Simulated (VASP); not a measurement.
A run of VASP 6.6.1 is set up as follows.

INCAR

```
SYSTEM = AlAs
PREC = Accurate
ENCUT = 500
EDIFF = 1E-6
ISMEAR = 0
SIGMA = 0.015
LREAL = .False.
LASPH = .True.
NELM = 120
ALGO = Normal
ISIF = 2
LWAVE = .False.
LCHARG = .True.
GGA = PE
LELF = .True.
LVHAR = .True.
NBANDS = 11
GGA_COMPAT = .False.
```

The input KPOINTS:

```
Automatic mesh
0
Gamma
  8 8 8
  0 0 0
```

Contents of POSCAR:

```
AlAs
1.0
    0.0000000000      2.8304000000      2.8304000000
    2.8304000000      0.0000000000      2.8304000000
    2.8304000000      2.8304000000      0.0000000000
As Al
1 1
Direct
    0.7500000000      0.7500000000      0.7500000000
    0.0000000000      0.0000000000      0.0000000000
```

Potentials or basis: VASP PAW PBE potentials, release 64 (As, Al).

The run is started by

```console
$ cat potpaw_PBE.64/As/POTCAR potpaw_PBE.64/Al/POTCAR > POTCAR
$ mpirun -np 1 vasp_std > vasp.out
```

(1) Predict the band gap on the k mesh.

(2) Predict the pressure.

Results:

(1) 1.43 eV (least direct gap 2.06 eV).

(2) 2.8 GPa.

Cost: the PBE single point behind this (2 atoms in its input) took 14 s on one MPI rank of Intel Xeon Platinum 8259CL (Skylake/Cascade Lake). The host was shared with other jobs, which can slow a run.
